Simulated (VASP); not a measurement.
A run of VASP 6.6.1 is set up as follows.

File INCAR:

```
PREC     = Accurate       # precision mode
ENCUT    = 520            # plane-wave cutoff, eV
EDIFF    = 1E-7           # SCF threshold, eV
ISMEAR   = 0              # smearing method
SIGMA    = 0.05           # smearing width, eV
LREAL    = False          # projectors in reciprocal space
LASPH    = True           # aspherical terms in the spheres
NELM     = 100            # most SCF steps
ALGO     = Normal         # electronic algorithm
ISIF     = 2              # what is computed and relaxed
LWAVE    = False          # write WAVECAR
LCHARG   = False          # write CHGCAR
GGA      = PS             # functional
NBANDS   = 28             # bands
```

Contents of KPOINTS:

```
Automatic mesh
0
Gamma
  6 6 4
```

POSCAR

```
Ac2TeO2
1.0
    4.7689304663      0.0000000000      0.0000000000
   -2.3844652332      4.1300149328      0.0000000000
    0.0000000000      0.0000000000      8.1226421661
Ac O Te
2 2 1
Direct
    0.3333333333      0.6666666667      0.2800000000
    0.6666666667      0.3333333333      0.7200000000
    0.3333333333      0.6666666667      0.6300000000
    0.6666666667      0.3333333333      0.3700000000
    0.0000000000      0.0000000000      0.0000000000
```

Potentials or basis: VASP PAW PBE potentials, release 64 (Ac, O, Te).

Run with:

```sh
$ cat potpaw_PBE.64/Ac/POTCAR potpaw_PBE.64/O/POTCAR potpaw_PBE.64/Te/POTCAR > POTCAR
$ mpirun -np 1 vasp_std > vasp.out
```

Question: Predict the largest force.

Answer: 2.175 eV/Å.

Question: Estimate the band gap on the k mesh.

Answer: 2.00 eV (least direct gap 2.04 eV).

Stress tensor (GPa, compression positive):
```
-14.51   0.00   0.00
  0.00 -14.51   0.00
  0.00   0.00 -12.79
```

Caveat: the cell stands under tension; the PAW data sets were made with another functional, which shifts forces and pressure a little; spin-orbit coupling is left out, which moves the levels of the heavy elements. A k mesh can miss the band edges.

Time and hardware: the PBEsol single point behind this (5 atoms in its input) took 1.9 min of wall time on one MPI rank of Intel Xeon Platinum 8488C (Sapphire Rapids). The host was shared with other jobs, which can slow a run.
